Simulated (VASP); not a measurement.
# Si16C15 (a cell with a defect) in VASP: further runs

Runs on Si16C15 (a cell with a defect). Level: PBE. Tasks: single point.

All numbers are computed with VASP 6.6.1; they aren't measurements. Logs are shortened: lines on timing, memory, paths and dates and some standing lists are left out, and cuts for length are marked.

## Step 1: The cell of the first run

The cell holds a defect, 31 atoms: a = 7.586 Å, b = 7.586 Å, c = 7.586 Å, α = 109.47°, β = 109.47°, γ = 109.47°.

## Step 2: Single point, PBE

INCAR reads:

```
SYSTEM = Si16C15
PREC = Accurate
ENCUT = 520
EDIFF = 1E-6
ISMEAR = -1
SIGMA = 0.01
LREAL = Auto
LASPH = .TRUE.
NELM = 120
ALGO = Normal
ISIF = 2
LWAVE = .FALSE.
LCHARG = .FALSE.
GGA = PE
NBANDS = 83
GGA_COMPAT = .FALSE.
```

KPOINTS reads:

```
Automatic mesh
0
G
  1 1 1
  0 0 0
```

POSCAR reads:

```
Si16C15
1.0
   -4.3797050000      4.3797050000     -4.3797050000
    4.3797050000      4.3797050000      4.3797050000
    4.3797050000     -4.3797050000     -4.3797050000
Si C
16 15
Direct
    0.0043427955      0.0004352722      0.7413524928
    0.0026433422      0.2466020424      0.4987077946
    0.0026340853      0.4986537868      0.2466280110
    0.0041194394      0.7400611044      0.0002544086
    0.2478455813      0.0002722704      0.4983125682
    0.2622314675      0.2582077385      0.2580372373
    0.2478327483      0.4982874365      0.0002376041
    0.2520071364      0.7532373830      0.7531915626
    0.4989528174      0.0002833609      0.2470528607
    0.4990002920      0.2470631705      0.0002309151
    0.5038638931      0.5014859673      0.7478672029
    0.5040009697      0.7479685086      0.5015355566
    0.6754902346      0.0001058684      0.0001346885
    0.7561802817      0.2522637561      0.7537004731
    0.7496475073      0.5020954165      0.5020630401
    0.7561538893      0.7537493754      0.2524345566
    0.5006408547      0.2497103086      0.2496718067
    0.0025589383      0.2498608849      0.7533816966
   -0.0001146246      0.4986499422      0.4986591278
    0.0024987897      0.7533598352      0.2499255772
    0.2512215895      0.0002079395      0.7507108136
    0.2491800071      0.2468987883      0.4962498725
    0.2492634700      0.4964442079      0.2469486865
    0.2512610587      0.7507167151      0.0001781835
    0.5014545241      0.0001928917      0.5016477828
    0.5014712085      0.5016806220      0.0001823086
    0.4973105644      0.7431719348      0.7431534677
    0.7543438875      0.0001256170      0.2571072708
    0.7544058550      0.2570448016      0.0001182195
    0.7527882458      0.5037238264      0.7505420686
    0.7530154065      0.7507569279      0.5040044250
```

Potentials or basis: VASP PAW PBE potentials, release 64 (Si, C).

Run with:

```console
> cat potpaw_PBE.64/Si/POTCAR potpaw_PBE.64/C/POTCAR > POTCAR
> mpirun -np 1 vasp_gam > vasp.out
```

OUTCAR:

```text
SYSTEM = Si16C15
   PREC = Accurate
   ENCUT = 520
   EDIFF = 1E-6
   ISMEAR = -1
   LREAL = Auto
   LASPH = .TRUE.
   NELM = 120
   ISIF = 2
   GGA = PE

 ion  position               nearest neighbor table
   1  0.004  0.000  0.741-  21 1.85  18 1.87  31 1.87   5 3.01   2 3.03  16 3.03  10 3.07   8 3.07
                             7 3.09  15 3.09  14 3.10  12 3.10
   2  0.003  0.247  0.499-  28 1.86  22 1.88  19 1.92  18 1.92   1 3.03   5 3.04  16 3.05   6 3.10
                            11 3.10  14 3.11   7 3.11   9 3.12   3 3.12   8 3.14  13 3.15
   3  0.003  0.499  0.247-  29 1.86  23 1.88  19 1.92  20 1.92   4 3.02   7 3.04  14 3.05   6 3.10
                            12 3.11  16 3.11   5 3.11  10 3.12   2 3.12   8 3.14  13 3.15
   4  0.004  0.740  0.000-  24 1.85  20 1.87  30 1.87   7 3.01   3 3.02  14 3.02   9 3.07   8 3.07
                             5 3.09  15 3.09  16 3.10  11 3.10
   5  0.248  0.000  0.498-  22 1.87  20 1.87  21 1.91  25 1.92   1 3.01   2 3.04  16 3.05   4 3.09
                             6 3.09  11 3.10   3 3.11   8 3.11  10 3.11   9 3.11  14 3.15
   6  0.262  0.258  0.258-  17 1.85  23 1.87  22 1.87  15 3.02  12 3.03  11 3.03  10 3.06   9 3.06
                             7 3.09   5 3.09   3 3.10   2 3.10
   7  0.248  0.498  0.000-  23 1.87  18 1.87  24 1.91  26 1.92   4 3.01   3 3.04  14 3.05   6 3.09
                             1 3.09  12 3.11   2 3.11   8 3.11   9 3.11  10 3.11  16 3.15
   8  0.252  0.753  0.753-  21 1.88  24 1.88  27 1.91  19 1.92  13 2.64  10 3.06   9 3.06   1 3.07
                             4 3.07   5 3.11   7 3.11  15 3.11  11 3.12  12 3.12   3 3.14   2 3.14
   9  0.499  0.000  0.247-  17 1.88  24 1.88  28 1.91  25 1.93  13 2.64  10 3.06   8 3.06   6 3.06
                             4 3.07  15 3.11   7 3.11   5 3.11   2 3.12  16 3.12  14 3.14  12 3.14
  10  0.499  0.247  0.000-  17 1.88  21 1.88  29 1.91  26 1.93  13 2.64   9 3.06   8 3.06   6 3.06
                             1 3.07  15 3.11   5 3.11   7 3.11   3 3.12  14 3.12  16 3.14  11 3.14
  11  0.504  0.501  0.748-  27 1.86  30 1.88  26 1.92  22 1.92   6 3.03  15 3.04  12 3.05   4 3.10
                             2 3.10   5 3.10  14 3.11   8 3.12  16 3.13  10 3.14  13 3.15
  12  0.504  0.748  0.502-  27 1.86  31 1.88  25 1.92  23 1.92   6 3.03  15 3.04  11 3.05   1 3.10
                            16 3.10   7 3.11   3 3.11   8 3.12  14 3.12   9 3.14  13 3.15
  13  0.675  0.000  0.000-  29 1.84  27 1.84  28 1.84   9 2.64  10 2.64   8 2.64   3 3.15   2 3.15
                            14 3.15  12 3.15  11 3.15  16 3.15
  14  0.756  0.252  0.754-  29 1.86  18 1.88  25 1.92  30 1.92   4 3.02   7 3.05   3 3.05   1 3.10
                             2 3.11  15 3.11  11 3.11  10 3.12  12 3.12   9 3.14  13 3.15   5 3.15
  15  0.750  0.502  0.502-  30 1.87  31 1.87  17 1.91  19 1.92   6 3.02  12 3.04  11 3.04   4 3.09
                             1 3.09  16 3.11  14 3.11   9 3.11  10 3.11   8 3.11
  16  0.756  0.754  0.252-  28 1.86  20 1.88  26 1.92  31 1.92   1 3.03   5 3.05   2 3.05   4 3.10
                            12 3.10  15 3.11   3 3.11   9 3.12  11 3.13  10 3.14  13 3.15   7 3.15
  17  0.501  0.250  0.250-   6 1.85   9 1.88  10 1.88  15 1.91
  18  0.003  0.250  0.753-   1 1.87   7 1.87  14 1.88   2 1.92
  19  1.000  0.499  0.499-  15 1.92   3 1.92   2 1.92   8 1.92
  20  0.002  0.753  0.250-   4 1.87   5 1.87  16 1.88   3 1.92
  21  0.251  0.000  0.751-   1 1.85  10 1.88   8 1.88   5 1.91
  22  0.249  0.247  0.496-   6 1.87   5 1.87   2 1.88  11 1.92
  23  0.249  0.496  0.247-   6 1.87   7 1.87   3 1.88  12 1.92
  24  0.251  0.751  0.000-   4 1.85   9 1.88   8 1.88   7 1.91
  25  0.501  0.000  0.502-   5 1.92  14 1.92  12 1.92   9 1.93
  26  0.501  0.502  0.000-   7 1.92  16 1.92  11 1.92  10 1.93
  27  0.497  0.743  0.743-  13 1.84  11 1.86  12 1.86   8 1.91
  28  0.754  0.000  0.257-  13 1.84  16 1.86   2 1.86   9 1.91
  29  0.754  0.257  0.000-  13 1.84  14 1.86   3 1.86  10 1.91
  30  0.753  0.504  0.751-   4 1.87  15 1.87  11 1.88  14 1.92
  31  0.753  0.751  0.504-   1 1.87  15 1.87  12 1.88  16 1.92

  LATTYP: Found a body centered cubic cell.
 ALAT       =     8.7594100000

  Lattice vectors:

 A1 = (  -4.3797050000,   4.3797050000,  -4.3797050000)
 A2 = (   4.3797050000,   4.3797050000,   4.3797050000)
 A3 = (   4.3797050000,  -4.3797050000,  -4.3797050000)

Analysis of symmetry for initial positions (statically):
=====================================================================
 Subroutine PRICEL returns:
 Original cell was already a primitive cell.

 Routine SETGRP: Setting up the symmetry group for a
 body centered cubic supercell.

 Subroutine GETGRP returns: Found  1 space group operations
 (whereof  1 operations were pure point group operations)
 out of a pool of 48 trial point group operations.

The static configuration has the point symmetry C_1 .

Analysis of symmetry for dynamics (positions and initial velocities):
=====================================================================
 Subroutine PRICEL returns:
 Original cell was already a primitive cell.
[... 102 lines left out ...]

 Generating k-lattice:

  Cartesian coordinates                     Fractional coordinates (reciprocal lattice)
     0.000000000  0.114162940 -0.114162940     1.000000000  0.000000000  0.000000000
     0.114162940  0.114162940  0.000000000     0.000000000  1.000000000  0.000000000
     0.114162940  0.000000000 -0.114162940     0.000000000  0.000000000  1.000000000

  Length of vectors
     0.161450778  0.161450778  0.161450778

  Shift w.r.t. Gamma in fractional coordinates (k-lattice)
     0.000000000  0.000000000  0.000000000

 Subroutine IBZKPT returns following result:
 ===========================================

 Found      1 irreducible k-points:

 Following reciprocal coordinates:
            Coordinates               Weight
  0.000000  0.000000  0.000000      1.000000
   k-points           NKPTS =      1   k-points in BZ     NKDIM =      1   number of bands    NBANDS=     83
   number of dos      NEDOS =    301   number of ions     NIONS =     31
   total plane-waves  NPLWV = 175616
   dimension x,y,z NGX =    56 NGY =   56 NGZ =   56
   dimension x,y,z NGXF=   112 NGYF=  112 NGZF=  112
   ions per type =              16  15
   NGX,Y,Z   is equivalent  to a cutoff of  12.27, 12.27, 12.27 a.u.
   NGXF,Y,Z  is equivalent  to a cutoff of  24.55, 24.55, 24.55 a.u.
 SYSTEM =  Si16C15
   PREC   = accura    normal or accurate (medium, high low for compatibility)
   ISTART =      0    job   : 0-new  1-cont  2-samecut
   ICHARG =      2    charge: 1-file 2-atom 10-const
   ISPIN  =      1    spin polarized calculation?
   LNONCOLLINEAR =      F non collinear calculations
   LSORBIT =      F    spin-orbit coupling
   LASPH  =      T    aspherical Exc in radial PAW
   ENCUT  =  520.0 eV  38.22 Ry    6.18 a.u.  14.10 14.10 14.10*2*pi/ulx,y,z
   NELM   =    120;   NELMIN=  2; NELMDL= -5     # of ELM steps
   EDIFF  = 0.1E-05   stopping-criterion for ELM
   LREAL  =      T    real-space projection
   EDIFFG = 0.1E-04   stopping-criterion for IOM
   NSW    =      0    number of steps for IOM
   IBRION =     -1    ionic relax: 0-MD 1-quasi-New 2-CG
   NFREE  =      0    steps in history (QN), initial steepest desc. (CG)
   ISIF   =      2    stress and relaxation
   ISYM   =      2    0-nonsym 1-usesym 2-fastsym
   POTIM  = 0.5000    time-step for ionic-motion
   TEBEG  =    0.0;   TEEND  =   0.0 temperature during run
   PSTRESS=    0.0 pullay stress
   NELECT =     124.0000    total number of electrons
   NUPDOWN=      -1.0000    fix difference up-down
   EMIN   =  10.00;   EMAX   =-10.00  energy-range for DOS
   EFERMI =   0.00;   METHOD = LEGACY
   ISMEAR =    -1;   SIGMA  =   0.01  broadening in eV -4-tet -1-fermi 0-gaus
   EFERMI_NEDOS =   21; number of points for ismear=-14 and -15
   IALGO  =     38    algorithm
   IMIX   =      4    mixing-type and parameters
     AMIX     =   0.40;   BMIX     =  1.00
     AMIX_MAG =   1.60;   BMIX_MAG =  1.00
  volume/ion in A,a.u.               =      10.84        73.15
  Fermi-wavevector in a.u.,A,eV,Ry     =   1.174223  2.218959 18.759704  1.378799
  Thomas-Fermi vector in A             =   2.310623
   LORBIT       =      0    0 simple, 1 ext, 2 COOP (PROOUT), +10 PAW based schemes
   GGA     = PE    functional components
   LHFCALC =     F    Hartree Fock is set to
   AEXX    =    0.0000 exact exchange contribution
   IVDW    =     0    specifies the selected vdW correction
   LEPSILON=     F    determine dielectric tensor
   LRPA    =     F    only Hartree local field effects (RPA)
 non-spin polarized calculation
  energy-cutoff  :      520.00
  volume of cell :      336.04
 maximum number of plane-waves:      4475
   NGX = 29   NGY = 29   NGZ = 29

 number of electron     123.9999995 magnetization

 Free energy of the ion-electron system (eV)
  ---------------------------------------------------
  ext. energy  EPLUGINS =         0.00000000
  ---------------------------------------------------
  free energy    TOTEN  =      -225.70294691 eV

  energy without entropy =     -225.70294691  energy(sigma->0) =     -225.70294691

 E-fermi :   9.1555     XC(G=0): -11.1691

 val. band max:        8.8718860606   @ k =   0.0000   0.0000   0.0000
 cond. band min:       9.4165800670   @ k =   0.0000   0.0000   0.0000
 fundamental gap:      0.5446940065
 Fermi energy:         9.1555023581

 k-point     1 :       0.0000    0.0000    0.0000
  band No.  band energies     occupation
      1      -7.5290      2.00000
      2      -4.9928      2.00000
      3      -4.7949      2.00000
      4      -4.7924      2.00000
      5      -4.7473      2.00000
      6      -4.7395      2.00000
[... 66 lines left out ...]
     73      13.0172      0.00000
     74      13.1987      0.00000
 [bands above 74 left out]

------------------------ aborting loop because EDIFF is reached ----------------------------------------

  FORCE on cell =-STRESS in cart. coord.  units (eV):
  Direction    XX          YY          ZZ          XY          YZ          ZX
  --------------------------------------------------------------------------------------
  -------------------------------------------------------------------------------------
  Total        3.7065951      3.6987257      3.7036975     -3.3392882     -3.2783542      3.4297342
  in kB       17.6722220     17.6347027     17.6584072    -15.9209846    -15.6304648     16.3522107
  external PRESSURE =      17.6551107 kB  Pullay stress =       0.0000000 kB

 VOLUME and BASIS-vectors are now :
 -----------------------------------------------------------------------------
  energy-cutoff  :      520.00
  volume of cell :      336.04
      direct lattice vectors                 reciprocal lattice vectors
    -4.379705000  4.379705000 -4.379705000     0.000000000  0.114162940 -0.114162940
     4.379705000  4.379705000  4.379705000     0.114162940  0.114162940  0.000000000
     4.379705000 -4.379705000 -4.379705000     0.114162940  0.000000000 -0.114162940

 POSITION                                       TOTAL-FORCE (eV/Angst)
 -----------------------------------------------------------------------------------
      3.22979     -3.22598     -3.26402        -0.010125      0.007292      0.006559
      3.25266     -1.09257     -1.11573        -0.007335     -0.006516      0.005325
      3.25258      1.11534      1.09226        -0.003502     -0.002634      0.007439
      3.22432      3.25818      3.22209        -0.004757     -0.004054     -0.010095
      1.09816     -1.09578     -3.26676         0.002939     -0.003591      0.000014
      1.11250      1.14924     -1.14775         0.012225      0.007680     -0.012860
[... 23 lines left out ...]
      2.19632      2.21600     -4.37798        -0.007024     -0.011648      0.011627
      2.19750      4.37869     -2.21728        -0.006005     -0.012417      0.010662
 -----------------------------------------------------------------------------------
    total drift:                               -0.022116      0.010909     -0.008464

  FREE ENERGIE OF THE ION-ELECTRON SYSTEM (eV)
  ---------------------------------------------------
  free  energy   TOTEN  =      -225.7029469100 eV

  energy  without entropy=     -225.7029469100  energy(sigma->0) =     -225.70294691
```

Run time: 79 s. Hardware: 1 thread of Intel Xeon (Emerald Rapids), shared host; peak memory 0.38 GiB.

What came out:

* Free energy: -225.7029 eV
* Pressure: 1.8 GPa
* Largest force: 0.019 eV/Å

Forces in eV/Å, atoms in the order of the input:
```
Si  -0.010  0.007  0.007
Si  -0.007 -0.007  0.005
Si  -0.004 -0.003  0.007
Si  -0.005 -0.004 -0.010
Si   0.003 -0.004  0.000
Si   0.012  0.008 -0.013
Si   0.001  0.004  0.003
Si   0.012  0.006 -0.005
Si  -0.011  0.003 -0.003
Si  -0.010 -0.002 -0.003
Si   0.001  0.004  0.006
Si   0.004 -0.007 -0.004
Si   0.011 -0.008  0.007
Si   0.006 -0.003 -0.002
Si   0.000 -0.003  0.004
Si   0.005  0.007  0.002
C   -0.012  0.005  0.000
C    0.009  0.005  0.015
C   -0.015 -0.001 -0.001
C    0.006 -0.015 -0.004
C    0.001  0.004 -0.017
C    0.011 -0.011 -0.007
C    0.012  0.008  0.012
C   -0.001  0.018 -0.001
C   -0.003 -0.003 -0.009
C   -0.003  0.007  0.000
C   -0.007  0.003 -0.005
C    0.001  0.002 -0.004
C    0.004  0.003 -0.002
C   -0.007 -0.012  0.012
C   -0.006 -0.012  0.011
```

Caveat: the k points lie up to 1.01 Å⁻¹ apart, too coarse for converged energies, forces and pressures.

## Step 3: Single point, PBE

INCAR reads:

```
SYSTEM = Si16C15
ALGO     = Normal         ! electronic algorithm
EDIFF    = 1E-6           ! SCF threshold, eV
ENCUT    = 520            ! plane-wave cutoff, eV
GGA      = PE             ! functional
GGA_COMPAT= .False.      
ISIF     = 2              ! what is computed and relaxed
ISMEAR   = -1             ! smearing method
LASPH    = .True.         ! aspherical terms in the spheres
LCHARG   = .False.        ! write CHGCAR
LREAL    = Auto         
LWAVE    = .False.        ! write WAVECAR
NBANDS   = 83             ! bands
NELM     = 120            ! most SCF steps
PREC     = Accurate       ! precision mode
SIGMA    = 0.01           ! smearing width, eV
```

KPOINTS reads:

```
k-points
0
Gamma
  1 1 1
  0 0 0
```

POSCAR reads:

```
Si16C15
1.0
   -4.3797050000      4.3797050000     -4.3797050000
    4.3797050000      4.3797050000      4.3797050000
    4.3797050000     -4.3797050000     -4.3797050000
Si C
16 15
Direct
    0.0006759588     -0.0018360826      0.7390696405
   -0.0010234708      0.2443307255      0.4964249875
   -0.0010327180      0.4963825189      0.2443452242
    0.0004526561      0.7377897598     -0.0020284471
    0.2441787746     -0.0019989931      0.4960297554
    0.2585646750      0.2559364158      0.2557544401
    0.2441659883      0.4960161700     -0.0020452291
    0.2483403563      0.7509661039      0.7509086799
    0.4952860980     -0.0019879193      0.2447700245
    0.4953334757      0.2447919437     -0.0020519647
    0.5001970452      0.4992146731      0.7455843487
    0.5003341549      0.7456971417      0.4992526894
    0.6718234447     -0.0021654426     -0.0021482040
    0.7525134684      0.2499925223      0.7514176183
    0.7459807224      0.4998241891      0.4997802363
    0.7524870967      0.7514781247      0.2501517796
    0.4969741113      0.2474390398      0.2473890365
   -0.0011078372      0.2475896208      0.7510988754
   -0.0037814191      0.4963786374      0.4963762400
   -0.0011680010      0.7510886007      0.2476427065
    0.2475548011     -0.0020633810      0.7484280334
    0.2455132252      0.2446275491      0.4939670594
    0.2455966783      0.4941728952      0.2446659079
    0.2475943014      0.7484455003     -0.0021045938
    0.4977876364     -0.0020784505      0.4993649116
    0.4978044183      0.4994093209     -0.0021005981
    0.4936437500      0.7409005858      0.7408706751
    0.7506770433     -0.0021456925      0.2548243546
    0.7507390338      0.2547735521     -0.0021646435
    0.7491213449      0.5014524951      0.7482591864
    0.7493486433      0.7484856857      0.5017215771
```

Potentials or basis: VASP PAW PBE potentials, release 64 (Si, C).

Run with:

```console
> cat potpaw_PBE.64/Si/POTCAR potpaw_PBE.64/C/POTCAR > POTCAR
> mpirun -np 1 vasp_gam > vasp.out
```

It took 54 s on 1 thread of Intel Xeon 8481C, shared host; peak memory 0.38 GiB.

Results (log left out):

```
Free energy   : -225.7030 eV
Pressure      : 1.8 GPa
Largest force : 0.019 eV/Å
```

Forces on the atoms (eV/Å):
```
Si  -0.010  0.008  0.008
Si  -0.008 -0.010  0.005
Si  -0.004 -0.003  0.010
Si  -0.007 -0.005 -0.010
Si   0.002 -0.006  0.004
Si   0.011  0.006 -0.011
Si   0.000  0.000  0.005
Si   0.010  0.007 -0.007
Si  -0.015  0.003 -0.001
Si  -0.014 -0.005 -0.002
Si   0.002  0.004  0.007
Si   0.006 -0.008 -0.005
Si   0.011 -0.008  0.007
Si   0.005 -0.005  0.002
Si   0.005 -0.001  0.003
Si   0.003  0.003  0.004
C   -0.001  0.004  0.000
C    0.012  0.011  0.012
C    0.007  0.005 -0.007
C    0.008 -0.012 -0.011
C    0.002  0.000 -0.004
C    0.008 -0.004 -0.014
C    0.007  0.014  0.005
C    0.001  0.005  0.004
C   -0.004 -0.001  0.001
C   -0.004 -0.002 -0.002
C   -0.015  0.003 -0.005
C   -0.002  0.009  0.000
C   -0.001  0.001 -0.010
C   -0.008 -0.009  0.005
C   -0.007 -0.004  0.006
```

Stress tensor (GPa, compression positive):
```
 1.77 -1.59  1.64
-1.59  1.77 -1.56
 1.64 -1.56  1.77
```

Levels at points of the mesh, in eV from the Fermi level:
```tsv
k point	band 59	band 60	band 61	band 62	band 63	band 64	band 65	band 66
(0.00, 0.00, 0.00)	-1.78	-1.78	-1.76	-0.28	0.26	0.26	1.41	1.42
```

Caveat: the k points lie up to 1.01 Å⁻¹ apart, too coarse for converged energies, forces and pressures.
